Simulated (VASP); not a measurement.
# ScAlN2 (R-3m) in VASP: further runs

The runs below take ScAlN2 through single point, with PBE.

Program: VASP 6.6.1. These are calculated values, not measurements. Logs are shortened: lines on timing, memory, paths and dates and some standing lists are left out, and cuts for length are marked.

## (1) The cell of the first run

Symmetry: R-3m, No. 166, trigonal system. The conventional cell has a = 2.993 Å, b = 2.993 Å, c = 14.505 Å, α = 90.00°, β = 90.00°, γ = 120.00°. Within 2.9 Å of Sc (site symmetry -3m) lie 6 N at 2.16 Å. Al (site symmetry -3m) has 6 N at 2.06 Å within 2.7 Å. Within 2.7 Å of N (site symmetry 3m) lie 3 Al at 2.06 Å and 3 Sc at 2.16 Å.

## (2) Single point, PBE (volume changed by -6%)

The input, INCAR:

```
SYSTEM = ScAlN2
PREC = Accurate
ENCUT = 520
EDIFF = 1E-7
ISMEAR = 0
SIGMA = 0.01
LREAL = .FALSE.
LASPH = .TRUE.
NELM = 100
ALGO = Normal
ISIF = 2
LWAVE = .FALSE.
LCHARG = .TRUE.
GGA = PE
LELF = .TRUE.
LVHAR = .TRUE.
NBANDS = 20
```

The input, KPOINTS:

```
regular mesh
0
G
  8 8 8
  0 0 0
```

The input, POSCAR:

```
ScAlN2
1.0
    1.4965061415      0.8640082236      4.8350825231
   -1.4965061415      0.8640082236      4.8350825231
    0.0000000000     -1.7280164473      4.8350825231
Sc Al N
1 1 2
Direct
    1.0000000000      0.0000000000      0.0000000000
    0.5000000000      0.5000000000      0.5000000000
    0.2435541991      0.2435541991      0.2435541991
    0.7564458009      0.7564458009      0.7564458009
```

Potentials or basis: VASP PAW PBE potentials, release 64 (Sc_sv, Al, N).

On the command line:

```
> cat potpaw_PBE.64/Sc_sv/POTCAR potpaw_PBE.64/Al/POTCAR potpaw_PBE.64/N/POTCAR > POTCAR
> mpirun -np 1 vasp_std > vasp.out
```

OUTCAR:

```text
SYSTEM = ScAlN2
   PREC = Accurate
   ENCUT = 520
   EDIFF = 1E-7
   ISMEAR = 0
   LREAL = .FALSE.
   LASPH = .TRUE.
   NELM = 100
   ISIF = 2
   GGA = PE

 ion  position               nearest neighbor table
   1  0.000  0.000  0.000-   4 2.16   4 2.16   3 2.16   3 2.16   4 2.16   3 2.16   2 2.97   2 2.97
                             2 2.97   2 2.97   2 2.97   2 2.97
   2  0.500  0.500  0.500-   3 2.06   3 2.06   4 2.06   4 2.06   3 2.06   4 2.06   1 2.97   1 2.97
                             1 2.97   1 2.97   1 2.97   1 2.97
   3  0.244  0.244  0.244-   2 2.06   2 2.06   2 2.06   1 2.16   1 2.16   1 2.16
   4  0.756  0.756  0.756-   2 2.06   2 2.06   2 2.06   1 2.16   1 2.16   1 2.16

  LATTYP: Found a trigonal (rhomboedric) cell.
 ALAT       =     5.1345948085
 COS(alpha) =     0.8301073276

  Lattice vectors:

 A1 = (   1.4965061415,   0.8640082236,   4.8350825231)
 A2 = (  -1.4965061415,   0.8640082236,   4.8350825231)
 A3 = (   0.0000000000,  -1.7280164473,   4.8350825231)

Analysis of symmetry for initial positions (statically):
=====================================================================
 Subroutine PRICEL returns:
 Original cell was already a primitive cell.

 Routine SETGRP: Setting up the symmetry group for a
 trigonal (rhombohedral) supercell.

 Subroutine GETGRP returns: Found 12 space group operations
 (whereof 12 operations were pure point group operations)
 out of a pool of 12 trial point group operations.

The static configuration has the point symmetry D_3d.

Analysis of symmetry for dynamics (positions and initial velocities):
=====================================================================
 Subroutine PRICEL returns:
 Original cell was already a primitive cell.

 Routine SETGRP: Setting up the symmetry group for a
 trigonal (rhombohedral) supercell.

 Subroutine GETGRP returns: Found 12 space group operations
 (whereof 12 operations were pure point group operations)
 out of a pool of 12 trial point group operations.

The dynamic configuration has the point symmetry D_3d.

 Subroutine INISYM returns: Found 12 space group operations
 (whereof 12 operations are pure point group operations),
 and found     1 'primitive' translations

----------------------------------------------------------------------------------------

                                     Primitive cell

  volume of cell :      37.5104

  direct lattice vectors                    reciprocal lattice vectors
     1.496506142  0.864008224  4.835082523     0.334111559  0.192899399  0.068940568
    -1.496506142  0.864008224  4.835082523    -0.334111559  0.192899399  0.068940568
     0.000000000 -1.728016447  4.835082523     0.000000000 -0.385798797  0.068940568

  length of vectors
     5.134594808  5.134594808  5.134594808     0.391910084  0.391910084  0.391910084

  position of ions in fractional coordinates (direct lattice)
     0.000000000  0.000000000  0.000000000
     0.500000000  0.500000000  0.500000000
     0.243554199  0.243554199  0.243554199
     0.756445801  0.756445801  0.756445801

  ion indices of the primitive-cell ions
   primitive index   ion index
                 1           1
                 2           2
                 3           3
                 4           4

----------------------------------------------------------------------------------------

 KPOINTS: regular mesh

Automatic generation of k-mesh.
 Grid dimensions read from file:
 generate k-points for:    8    8    8

 Generating k-lattice:

  Cartesian coordinates                     Fractional coordinates (reciprocal lattice)
     0.041763945  0.024112425  0.008617571     0.125000000  0.000000000  0.000000000
    -0.041763945  0.024112425  0.008617571     0.000000000  0.125000000  0.000000000
     0.000000000 -0.048224850  0.008617571    -0.000000000 -0.000000000  0.125000000

  Length of vectors
     0.048988760  0.048988760  0.048988760

  Shift w.r.t. Gamma in fractional coordinates (k-lattice)
     0.000000000  0.000000000  0.000000000

 Subroutine IBZKPT returns following result:
 ===========================================

 Found     65 irreducible k-points:

 Following reciprocal coordinates:
            Coordinates               Weight
  0.000000  0.000000  0.000000      1.000000
  0.125000  0.000000  0.000000      6.000000
  0.250000  0.000000  0.000000      6.000000
  0.375000  0.000000 -0.000000      6.000000
  0.500000  0.000000  0.000000      3.000000
  0.125000  0.125000  0.000000      6.000000
[... 16 lines left out ...]
  0.250000  0.125000  0.125000      6.000000
  0.375000  0.125000  0.125000      6.000000
 [... further k-points ...]
   k-points           NKPTS =     65   k-points in BZ     NKDIM =     65   number of bands    NBANDS=     20
   number of dos      NEDOS =    301   number of ions     NIONS =      4
   total plane-waves  NPLWV =  64000
   dimension x,y,z NGX =    40 NGY =   40 NGZ =   40
   dimension x,y,z NGXF=    80 NGYF=   80 NGZF=   80
   ions per type =               1   1   2
   NGX,Y,Z   is equivalent  to a cutoff of  12.95, 12.95, 12.95 a.u.
   NGXF,Y,Z  is equivalent  to a cutoff of  25.90, 25.90, 25.90 a.u.
 SYSTEM =  ScAlN2
   PREC   = accura    normal or accurate (medium, high low for compatibility)
   ISTART =      0    job   : 0-new  1-cont  2-samecut
   ICHARG =      2    charge: 1-file 2-atom 10-const
   ISPIN  =      1    spin polarized calculation?
   LNONCOLLINEAR =      F non collinear calculations
   LSORBIT =      F    spin-orbit coupling
   LASPH  =      T    aspherical Exc in radial PAW
   ENCUT  =  520.0 eV  38.22 Ry    6.18 a.u.   9.55  9.55  9.55*2*pi/ulx,y,z
   NELM   =    100;   NELMIN=  2; NELMDL= -5     # of ELM steps
   EDIFF  = 0.1E-06   stopping-criterion for ELM
   LREAL  =      F    real-space projection
   EDIFFG = 0.1E-05   stopping-criterion for IOM
   NSW    =      0    number of steps for IOM
   IBRION =     -1    ionic relax: 0-MD 1-quasi-New 2-CG
   NFREE  =      0    steps in history (QN), initial steepest desc. (CG)
   ISIF   =      2    stress and relaxation
   ISYM   =      2    0-nonsym 1-usesym 2-fastsym
   POTIM  = 0.5000    time-step for ionic-motion
   TEBEG  =    0.0;   TEEND  =   0.0 temperature during run
   PSTRESS=    0.0 pullay stress
   NELECT =      24.0000    total number of electrons
   NUPDOWN=      -1.0000    fix difference up-down
   EMIN   =  10.00;   EMAX   =-10.00  energy-range for DOS
   EFERMI =   0.00;   METHOD = LEGACY
   ISMEAR =     0;   SIGMA  =   0.01  broadening in eV -4-tet -1-fermi 0-gaus
   EFERMI_NEDOS =   21; number of points for ismear=-14 and -15
   IALGO  =     38    algorithm
   IMIX   =      4    mixing-type and parameters
     AMIX     =   0.40;   BMIX     =  1.00
     AMIX_MAG =   1.60;   BMIX_MAG =  1.00
  volume/ion in A,a.u.               =       9.38        63.28
  Fermi-wavevector in a.u.,A,eV,Ry     =   1.410679  2.665796 27.075785  1.990014
  Thomas-Fermi vector in A             =   2.532608
   LORBIT       =      0    0 simple, 1 ext, 2 COOP (PROOUT), +10 PAW based schemes
   GGA     = PE    functional components
   LHFCALC =     F    Hartree Fock is set to
   AEXX    =    0.0000 exact exchange contribution
   IVDW    =     0    specifies the selected vdW correction
   LEPSILON=     F    determine dielectric tensor
   LRPA    =     F    only Hartree local field effects (RPA)
 non-spin polarized calculation
 Gauss-broadening in eV      SIGMA  =   0.01
  energy-cutoff  :      520.00
  volume of cell :       37.51
 maximum number of plane-waves:      1032
 NGX is ok and might be reduce to    40
   NGX = 19   NGY = 19   NGZ = 19

 number of electron      24.0000001 magnetization

 Free energy of the ion-electron system (eV)
  ---------------------------------------------------
  ext. energy  EPLUGINS =         0.00000000
  ---------------------------------------------------
  free energy    TOTEN  =       -32.46906081 eV

  energy without entropy =      -32.46906081  energy(sigma->0) =      -32.46906081

 E-fermi :   8.4356     XC(G=0): -12.3294

 val. band max:        8.1932484161   @ k =   0.0000   0.0000   0.0000
 cond. band min:       8.8646785055   @ k =   0.5000   0.5000   0.0000
 fundamental gap:      0.6714300894
 Fermi energy:         8.4356394413

 k-point     1 :       0.0000    0.0000    0.0000
  band No.  band energies     occupation
      1     -39.9926      2.00000
      2     -18.8897      2.00000
      3     -18.3059      2.00000
      4     -18.3059      2.00000
      5      -8.0586      2.00000
      6      -4.8916      2.00000
[... 12 lines left out ...]
     19      14.2017      0.00000
     20      19.8494      0.00000

 k-point     2 :       0.1250    0.0000    0.0000
  band No.  band energies     occupation
      1     -39.9736      2.00000
      2     -18.8546      2.00000
      3     -18.4440      2.00000
      4     -18.3328      2.00000
      5      -7.7768      2.00000
      6      -4.9171      2.00000
[... 12 lines left out ...]
     19      15.6392      0.00000
     20      19.0224      0.00000

 k-point     3 :       0.2500    0.0000    0.0000
  band No.  band energies     occupation
      1     -39.9272      2.00000
      2     -18.7812      2.00000
      3     -18.7502      2.00000
      4     -18.3972      2.00000
      5      -7.0479      2.00000
      6      -4.9346      2.00000
[... 12 lines left out ...]
     19      17.1496      0.00000
     20      18.7505      0.00000

 k-point     4 :       0.3750    0.0000   -0.0000
  band No.  band energies     occupation
      1     -39.8804      2.00000
      2     -19.0667      2.00000
      3     -18.6780      2.00000
      4     -18.4607      2.00000
      5      -6.2441      2.00000
      6      -4.8351      2.00000
[... 429 lines left out ...]
 k-point    23 :       0.2500    0.1250    0.1250
  band No.  band energies     occupation
      1     -39.9735      2.00000
      2     -18.8595      2.00000
      3     -18.4439      2.00000
      4     -18.3329      2.00000
      5      -7.6561      2.00000
      6      -5.1123      2.00000
[... 12 lines left out ...]
     19      15.8257      0.00000
     20      19.3307      0.00000

 k-point    24 :       0.3750    0.1250    0.1250
  band No.  band energies     occupation
      1     -39.9271      2.00000
      2     -18.7827      2.00000
      3     -18.7528      2.00000
      4     -18.3973      2.00000
      5      -6.9683      2.00000
      6      -5.0102      2.00000
[... 12 lines left out ...]
     19      17.6127      0.00000
     20      18.9299      0.00000

 [... further k-points ...]

------------------------ aborting loop because EDIFF is reached ----------------------------------------

  FORCE on cell =-STRESS in cart. coord.  units (eV):
  Direction    XX          YY          ZZ          XY          YZ          ZX
  --------------------------------------------------------------------------------------
  -------------------------------------------------------------------------------------
  Total        3.7949867      3.7949867      3.8178053      0.0000000     -0.0000000      0.0000000
  in kB      162.0948904    162.0948904    163.0695363      0.0000000     -0.0000000      0.0000000
  external PRESSURE =     162.4197723 kB  Pullay stress =       0.0000000 kB

 VOLUME and BASIS-vectors are now :
 -----------------------------------------------------------------------------
  energy-cutoff  :      520.00
  volume of cell :       37.51
      direct lattice vectors                 reciprocal lattice vectors
     1.496506142  0.864008224  4.835082523     0.334111559  0.192899399  0.068940568
    -1.496506142  0.864008224  4.835082523    -0.334111559  0.192899399  0.068940568
     0.000000000 -1.728016447  4.835082523     0.000000000 -0.385798797  0.068940568

 POSITION                                       TOTAL-FORCE (eV/Angst)
 -----------------------------------------------------------------------------------
      0.00000      0.00000      0.00000        -0.000000      0.000000      0.000000
      0.00000     -0.00000      7.25262         0.000000      0.000000      0.000000
      0.00000     -0.00000      3.53281        -0.000000      0.000000     -0.212277
      0.00000     -0.00000     10.97243        -0.000000     -0.000000      0.212277
 -----------------------------------------------------------------------------------
    total drift:                               -0.000000     -0.000000      0.000000

  FREE ENERGIE OF THE ION-ELECTRON SYSTEM (eV)
  ---------------------------------------------------
  free  energy   TOTEN  =       -32.4690608147 eV

  energy  without entropy=      -32.4690608147  energy(sigma->0) =      -32.46906081
```

Run time: 1.9 min. Hardware: 1 thread of Intel Xeon 6975P-C, shared host; peak memory 0.27 GiB.

What came out:

| Quantity | Value |
| --- | --- |
| Free energy | -32.4691 eV |
| Pressure | 16.2 GPa |
| Largest force | 0.212 eV/Å |
| Band gap on the k mesh | 0.67 eV, indirect (least direct gap 2.56 eV) |

Forces on the atoms (eV/Å):
```
Sc   0.000  0.000  0.000
Al   0.000  0.000  0.000
N    0.000  0.000 -0.212
N    0.000  0.000  0.212
```

Levels at points of the mesh, in eV from the valence-band top:
| k point | band 8 | band 9 | band 10 | band 11 | band 12 | band 13 | band 14 | band 15 | band 16 | band 17 |
| --- | --- | --- | --- | --- | --- | --- | --- | --- | --- | --- |
| (0.00, 0.00, 0.00) | -2.49 | -2.49 | -0.38 | -0.38 | 0.00 | 3.20 | 3.32 | 3.32 | 5.57 | 5.80 |
| (0.50, 0.00, 0.00) | -5.88 | -4.21 | -3.34 | -1.84 | -1.14 | 2.16 | 5.56 | 5.74 | 6.11 | 6.81 |
| (0.50, 0.50, 0.00) | -5.31 | -2.42 | -2.36 | -2.36 | -1.89 | 0.67 | 5.18 | 5.55 | 6.89 | 6.90 |
| (0.50, 0.50, 0.50) | -3.31 | -2.09 | -2.09 | -1.00 | -1.00 | 3.10 | 3.50 | 3.50 | 5.73 | 5.73 |

 A k mesh can miss the band edges.

(Part 1 of 2 ends here.)
